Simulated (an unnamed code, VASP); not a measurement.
**One calculation of Mo, two programs**

File INCAR:

```
SYSTEM = Mo
  ALGO = Normal
  EDIFF = 1E-6
  ENCUT = 520
  GGA = CA
  ISIF = 2
  ISMEAR = 0
  LASPH = .True.
  LCHARG = .False.
  LREAL = .False.
  LWAVE = .False.
  NBANDS = 13
  NELM = 100
  PREC = Accurate
  SIGMA = 0.2
```

KPOINTS

```
k-points
0
Gamma
  14 14 14
  0 0 0
```

Contents of POSCAR:

```
Mo
1.0
   -1.5565618036      1.5565618036      1.5565618036
    1.5565618036     -1.5565618036      1.5565618036
    1.5565618036      1.5565618036     -1.5565618036
Mo
1
Direct
    0.0000000000      0.0000000000      0.0000000000
```

Input for the unnamed code:

```yaml
crystal:
  lattice:
    - [-1.5565618036, 1.5565618036, 1.5565618036]
    - [1.5565618036, -1.5565618036, 1.5565618036]
    - [1.5565618036, 1.5565618036, -1.5565618036]
  atoms:
    - { symbol: Mo, position: [0.0, 0.0, 0.0] }
hamiltonian:
  xc: lda
  pseudopotentials:
    kind: paw
    paw:
      Mo: "pseudopotentials/Mo.paw"
basis:
  ecutwfc: 420
  fft_grid_basis: typed
kpoints:
  mp_grid: { grid: [14, 14, 14], shift: [0, 0, 0] }
magnetization:
  spin_polarized: false
scf:
  occupations: { method: gaussian, width: 0.2 }
  lower_state_search: "off"
output:
  stress: true
```

Alike in both runs: task single point; functional LDA; k mesh 14 × 14 × 14; occupations gaussian, width 0.2 eV; no spin polarisation.

|  | VASP | unnamed code |
| --- | --- | --- |
| version | VASP 6.6.1 | unnamed code |
| potentials or method | VASP PAW LDA potentials, release 64 (Mo_sv), cutoff 520 eV | plane waves (420 eV) with PAW, scalar-relativistic |
| valence electrons in the cell | 14 | 14 |

VASP gave:

| Quantity | Value |
| --- | --- |
| pressure (GPa) | 1.3 |

Q: Which values does the unnamed code return?

A: Pressure (GPa): 0.1.

LDA's correlation is that of Perdew and Zunger in VASP and of Perdew and Wang (1992) in the unnamed code.

How long it took:

|  | unnamed code | VASP |
| --- | --- | --- |
| wall time | 0.7 s | not given |
| run on | 2 threads | 1 core |
| processor | Arm Neoverse V1 | AMD EPYC 7R13 |
| launch command | `dft run input.yaml --threads 2 --pin off --max-ram 5120MiB --backend cpu --events-out ev --progress --plain --runs-dir out` | `mpirun -np 1 vasp_std > vasp.out` |

Each run was timed once on a host shared with other jobs, which can slow it. A run may also have computed things that aren't shown. The unnamed code was a development build. These times show the scale of the cost.
